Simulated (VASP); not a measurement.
Wanted: the native input for a VASP 6.6.1 run.

```
Task                   : single point
Functional             : PBE
Potentials or basis    : VASP PAW PBE potentials, release 64 (Li_sv, Nb_sv, O)
Cutoff                 : 1000 eV
k mesh                 : 6 × 6 × 6
Occupations            : gaussian, width 0.1 eV
Spin                   : collinear spin, ferromagnetic start
Starting moments       : [0.02, 0.02, 0.13, 0.62, 0.62, 0.62] μB
Dipole correction      : no
Second try             : not_converged
Further INCAR settings : ALGO = All; EDIFF = 1e-06; NBANDS = 32
```

The structure of Li2NbO3 lies in POSCAR:

```
Li2NbO3
1.0
    2.2292287300      1.2870458100      3.7653835100
   -2.2292287300      1.2870458100      3.7653835100
    0.0000000000     -2.5740916200      3.7653835100
Li Nb O
2 1 3
Direct
    0.1226730000      0.1226730000      0.1226730000
    0.8773270000      0.8773270000      0.8773270000
    0.5000000000      0.5000000000      0.5000000000
    0.5000000000      0.0000000000      0.5000000000
    0.0000000000      0.5000000000      0.5000000000
    0.5000000000      0.5000000000      0.0000000000
```

The cell was generated, and may not be a known phase.

These files were run (other wordings do the same):

INCAR

```
SYSTEM = Li2NbO3
PREC = Accurate ; ENCUT = 1000
EDIFF = 1E-6 ; ISMEAR = 0
SIGMA = 0.1 ; LREAL = .FALSE.
LASPH = .TRUE. ; NELM = 300
ALGO = All ; ISIF = 2
LWAVE = .FALSE. ; LCHARG = .FALSE.
ISPIN = 2 ; MAGMOM = 0.02 0.02 0.13 0.62 0.62 0.62
LORBIT = 11 ; LMAXMIX = 4
GGA = PE ; NBANDS = 32
GGA_COMPAT = .FALSE. ; ISEARCH = 1
KPAR = 4
```

KPOINTS

```
Automatic mesh
0
G
  6 6 6
  0 0 0
```

Potentials or basis: VASP PAW PBE potentials, release 64 (Li_sv, Nb_sv, O).

The run is started by

```bash
$ cat potpaw_PBE.64/Li_sv/POTCAR potpaw_PBE.64/Nb_sv/POTCAR potpaw_PBE.64/O/POTCAR > POTCAR
$ mpirun -np 4 vasp_std > vasp.out
```

Results of the run:

```
Pressure                                              : -3.3 GPa
Largest force                                         : 0.868 eV/Å
Net moment                                            : 1.99 μB per cell
Site moments                                          : Li +0.01; Nb +0.16; O +0.52 μB
Valence electrons inside the program's atomic spheres : Li 2.09; Nb 10.46; O 4.83
```

Caveat: the stress differs along the axes, from -63 to 27 GPa.

Run time: 4.2 min on 4 MPI ranks on AMD EPYC 7R13 Processor (Zen 3) (shared host), peak memory 0.83 GiB a rank.
